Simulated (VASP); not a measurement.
# PtSe2 in VASP: further runs

The runs below take PtSe2 through single point, with r2SCAN.

Everything below comes from runs of VASP 6.6.1. Logs are shortened: lines on timing, memory, paths and dates and some standing lists are left out, and cuts for length are marked.

### 1 The cell of the first run

The cell holds a slab with vacuum, 3 atoms: a = 3.666 Å, b = 3.666 Å, c = 30.062 Å, α = 90.00°, β = 90.00°, γ = 120.00°.

### 2 Single point, r2SCAN (strain -1.0%)

Contents of POSCAR:

```
PtSe2
1.0
    3.6657583790      0.0000000000      0.0000000000
   -1.8328791895      3.1746398804      0.0000000000
    0.0000000000      0.0000000000     30.0620632936
Pt Se
1 2
Direct
    0.0000000000      0.0000000000      0.2993806484
    0.3333333333      0.6666666667      0.3438908956
    0.6666666667      0.3333333333      0.2548704011
```

Contents of INCAR.step1:

```
PREC = Accurate
ENCUT = 520
ISMEAR = 0
SIGMA = 0.01
LREAL = F
LASPH = T
NELM = 60
LDIPOL = T
IDIPOL = 3
DIPOL = 0.5 0.5 0.299
NBANDS = 18
GGA = PE
ALGO = Normal
EDIFF = 1E-4
LWAVE = T
LCHARG = F
```

Contents of INCAR.step2:

```
PREC = Accurate
ENCUT = 520
EDIFF = 1E-7
ISMEAR = 0
SIGMA = 0.01
LREAL = F
LASPH = T
NELM = 60
ALGO = Normal
ISIF = 2
LWAVE = F
LCHARG = F
LDIPOL = T
IDIPOL = 3
DIPOL = 0.5 0.5 0.299
METAGGA = R2SCAN
LMIXTAU = T
NBANDS = 18
ISTART = 1
```

Contents of KPOINTS:

```
Automatic mesh
0
Gamma
  12 12 1
```

Potentials or basis: VASP PAW PBE potentials, release 64 (Pt, Se).

On the command line:

```console
$ cat potpaw_PBE.64/Pt/POTCAR potpaw_PBE.64/Se/POTCAR > POTCAR
$ cp INCAR.step1 INCAR
$ mpirun -np 1 vasp_std > vasp.out
$ cp INCAR.step2 INCAR
$ mpirun -np 1 vasp_std > vasp.out
```

OUTCAR:

```text
PREC = Accurate
   ENCUT = 520
   EDIFF = 1E-7
   ISMEAR = 0
   LREAL = F
   LASPH = T
   NELM = 60
   ISIF = 2
   METAGGA = R2SCAN
   ISTART = 1

 ion  position               nearest neighbor table
   1  0.000  0.000  0.299-   2 2.50   2 2.50   2 2.50   3 2.50   3 2.50   3 2.50
   2  0.333  0.667  0.344-   1 2.50   1 2.50   1 2.50
   3  0.667  0.333  0.255-   1 2.50   1 2.50   1 2.50

  LATTYP: Found a hexagonal cell.
 ALAT       =     3.6657583790
 C/A-ratio  =     8.2007759884

  Lattice vectors:

 A1 = (   3.6657583790,   0.0000000000,   0.0000000000)
 A2 = (  -1.8328791895,   3.1746398804,   0.0000000000)
 A3 = (   0.0000000000,   0.0000000000,  30.0620632936)

Analysis of symmetry for initial positions (statically):
=====================================================================
 Subroutine PRICEL returns:
 Original cell was already a primitive cell.

 Routine SETGRP: Setting up the symmetry group for a
 hexagonal supercell.

 Subroutine GETGRP returns: Found 12 space group operations
 (whereof  6 operations were pure point group operations)
 out of a pool of 24 trial point group operations.

The static configuration has the point symmetry C_3v.
 The point group associated with its full space group is D_3d.

Analysis of symmetry for dynamics (positions and initial velocities):
=====================================================================
 Subroutine PRICEL returns:
 Original cell was already a primitive cell.

 Routine SETGRP: Setting up the symmetry group for a
 hexagonal supercell.

 Subroutine GETGRP returns: Found 12 space group operations
 (whereof  6 operations were pure point group operations)
 out of a pool of 24 trial point group operations.

The dynamic configuration has the point symmetry C_3v.
 The point group associated with its full space group is D_3d.

 Subroutine INISYM returns: Found 12 space group operations
 (whereof  6 operations are pure point group operations),
 and found     1 'primitive' translations

----------------------------------------------------------------------------------------

                                     Primitive cell

  volume of cell :     349.8461

  direct lattice vectors                    reciprocal lattice vectors
     3.665758379  0.000000000  0.000000000     0.272794848  0.157498179  0.000000000
    -1.832879190  3.174639880  0.000000000     0.000000000  0.314996358  0.000000000
[... 87 lines left out ...]
   ISIF   =      2    stress and relaxation
   ISYM   =      2    0-nonsym 1-usesym 2-fastsym
   POTIM  = 0.5000    time-step for ionic-motion
   TEBEG  =    0.0;   TEEND  =   0.0 temperature during run
   PSTRESS=    0.0 pullay stress
   NELECT =      22.0000    total number of electrons
   NUPDOWN=      -1.0000    fix difference up-down
   EMIN   =  10.00;   EMAX   =-10.00  energy-range for DOS
   EFERMI =   0.00;   METHOD = LEGACY
   ISMEAR =     0;   SIGMA  =   0.01  broadening in eV -4-tet -1-fermi 0-gaus
   EFERMI_NEDOS =   21; number of points for ismear=-14 and -15
   IALGO  =     38    algorithm
   IMIX   =      4    mixing-type and parameters
     AMIX     =   0.40;   BMIX     =  1.00
     AMIX_MAG =   1.60;   BMIX_MAG =  1.00
  volume/ion in A,a.u.               =     116.62       786.96
  Fermi-wavevector in a.u.,A,eV,Ry     =   0.651014  1.230237  5.766403  0.423819
  Thomas-Fermi vector in A             =   1.720477
   LORBIT       =      0    0 simple, 1 ext, 2 COOP (PROOUT), +10 PAW based schemes
   METAGGA = R2SCAN    functional components
   LHFCALC =     F    Hartree Fock is set to
   AEXX    =    0.0000 exact exchange contribution
   IVDW    =     0    specifies the selected vdW correction
   LEPSILON=     F    determine dielectric tensor
   LRPA    =     F    only Hartree local field effects (RPA)
 non-spin polarized calculation
 Gauss-broadening in eV      SIGMA  =   0.01
  energy-cutoff  :      520.00
  volume of cell :      349.85
 maximum number of plane-waves:      9452
 NGX is ok and might be reduce to    28
   NGX = 13   NGY = 13   NGZ =111

 dipolmoment           0.000000      0.000000      0.000001 electrons x Angstroem

 number of electron      22.0000001 magnetization

 dipolmoment           0.000000      0.000000     -0.000000 electrons x Angstroem

 Free energy of the ion-electron system (eV)
  ---------------------------------------------------
  ext. energy  EPLUGINS =         0.00000000
  ---------------------------------------------------
  free energy    TOTEN  =       -81.43479427 eV

  energy without entropy =      -81.43479427  energy(sigma->0) =      -81.43479427

 E-fermi :  -3.8553     XC(G=0):  -2.2677

 val. band max:       -3.9472381095   @ k =   0.0833   0.0000   0.0000
 cond. band min:      -2.3823403964   @ k =   0.2500   0.0000   0.0000
 fundamental gap:      1.5648977130
 Fermi energy:        -3.8553162765

 k-point     1 :       0.0000    0.0000    0.0000
  band No.  band energies     occupation
      1     -18.6687      2.00000
      2     -16.8169      2.00000
      3      -9.4761      2.00000
      4      -9.3204      2.00000
      5      -9.3204      2.00000
      6      -7.0779      2.00000
[... 376 lines left out ...]
      5      -9.1698      2.00000
      6      -7.6504      2.00000
[... 10 lines left out ...]
     17       5.5837      0.00000
     18       5.8737      0.00000

------------------------ aborting loop because EDIFF is reached ----------------------------------------

 vacuum level on the upper side and lower side of the slab       (xc-potential included)         0.000         0.000

  FORCE on cell =-STRESS in cart. coord.  units (eV):
  Direction    XX          YY          ZZ          XY          YZ          ZX
  --------------------------------------------------------------------------------------
  -------------------------------------------------------------------------------------
  Total        0.8202060      0.8202060      0.0251302     -0.0000000      0.0000000      0.0000000
  in kB        3.7562670      3.7562670      0.1150879     -0.0000000      0.0000000      0.0000000
  external PRESSURE =       2.5425406 kB  Pullay stress =       0.0000000 kB

 VOLUME and BASIS-vectors are now :
 -----------------------------------------------------------------------------
  energy-cutoff  :      520.00
  volume of cell :      349.85
      direct lattice vectors                 reciprocal lattice vectors
     3.665758379  0.000000000  0.000000000     0.272794848  0.157498179  0.000000000
    -1.832879190  3.174639880  0.000000000     0.000000000  0.314996358  0.000000000
     0.000000000  0.000000000 30.062063294     0.000000000  0.000000000  0.033264516

 POSITION                                       TOTAL-FORCE (eV/Angst)
 -----------------------------------------------------------------------------------
      0.00000      0.00000      9.00000        -0.000000      0.000000     -0.000000
     -0.00000      2.11643     10.33807         0.000000     -0.000000      0.014794
      1.83288      1.05821      7.66193        -0.000000      0.000000     -0.014794
 -----------------------------------------------------------------------------------
    total drift:                                0.000001     -0.000001     -0.000050

  FREE ENERGIE OF THE ION-ELECTRON SYSTEM (eV)
  ---------------------------------------------------
  free  energy   TOTEN  =       -81.4347942682 eV

  energy  without entropy=      -81.4347942682  energy(sigma->0) =      -81.43479427

 vacuum level on the upper side and lower side of the slab         1.927         1.927
```

Wall time 12 min (1 thread of Intel Xeon Platinum 8259CL at 2.50GHz (Skylake/Cascade Lake), shared host); peak memory 0.52 GiB.

What came out:

```
Free energy            : -81.4348 eV
Largest force          : 0.015 eV/Å
Band gap on the k mesh : 1.56 eV, indirect (least direct gap 1.90 eV)
```

Forces in eV/Å, atoms in the order of the input:
```
Pt   0.000  0.000  0.000
Se   0.000  0.000  0.015
Se   0.000  0.000 -0.015
```

Levels at points of the mesh, in eV from the valence-band top:
```tsv
k point	band 9	band 10	band 11	band 12	band 13	band 14
(0.00, 0.00, 0.00)	-0.79	0.00	0.00	3.16	3.16	5.24
(0.50, 0.00, 0.00)	-2.11	-1.86	-1.64	2.63	2.87	5.05
```

Caveat: the cell differs from its parent crystal (strain -1.0%); the PAW data sets were made with another functional, which shifts forces and pressure a little; spin-orbit coupling is left out, which moves the levels of the heavy elements.

### 3 Single point, r2SCAN

This run uses another cell than the first one, of 118.98 Å³/atom, 1.020 times its volume.

Contents of POSCAR:

```
PtSe2
1.0
    3.7027862415      0.0000000000      0.0000000000
   -1.8513931207      3.2067069499      0.0000000000
    0.0000000000      0.0000000000     30.0620632936
Pt Se
1 2
Direct
    0.0000000000      0.0000000000      0.2993806484
    0.3333333333      0.6666666667      0.3432360097
    0.6666666667      0.3333333333      0.2555252870
```

INCAR.step1, as its differences from that of step 2:

```diff
@@ -6,3 +6,3 @@
 LASPH = T
-NELM = 60
+NELM = 80
 LDIPOL = T
```

INCAR.step2, as its differences from that of step 2:

```diff
@@ -2,3 +2,3 @@
 ENCUT = 520
-EDIFF = 1E-7
+EDIFF = 1E-6
 ISMEAR = 0
@@ -7,3 +7,3 @@
 LASPH = T
-NELM = 60
+NELM = 80
 ALGO = Normal
```

Contents of KPOINTS:

```
regular mesh
0
Gamma
  12 12 1
```

Potentials or basis: VASP PAW PBE potentials, release 64 (Pt, Se).

On the command line:

```console
$ cat potpaw_PBE.64/Pt/POTCAR potpaw_PBE.64/Se/POTCAR > POTCAR
$ cp INCAR.step1 INCAR
$ mpirun -np 1 vasp_std > vasp.out
$ cp INCAR.step2 INCAR
$ mpirun -np 1 vasp_std > vasp.out
```

It took 9.4 min on 1 thread of Intel Xeon Platinum 8259CL at 2.50GHz (Skylake/Cascade Lake), shared host; peak memory 0.53 GiB.

Results (log left out):

```yaml
Free_energy: -81.4431 eV
Largest_force: 0.009 eV/Å
Band_gap_on_the_k_mesh: 1.60 eV, indirect (least direct gap 1.88 eV)
```

Forces in eV/Å, atoms in the order of the input:
```
Pt   0.000  0.000  0.000
Se   0.000  0.000  0.009
Se   0.000  0.000 -0.009
```

Levels at points of the mesh, in eV from the valence-band top:
| k point | band 9 | band 10 | band 11 | band 12 | band 13 | band 14 |
| --- | --- | --- | --- | --- | --- | --- |
| (0.00, 0.00, 0.00) | -0.64 | 0.00 | 0.00 | 3.18 | 3.18 | 5.28 |
| (0.50, 0.00, 0.00) | -2.06 | -1.87 | -1.49 | 2.64 | 2.91 | 5.12 |

Caveat: the PAW data sets were made with another functional, which shifts forces and pressure a little; spin-orbit coupling is left out, which moves the levels of the heavy elements.
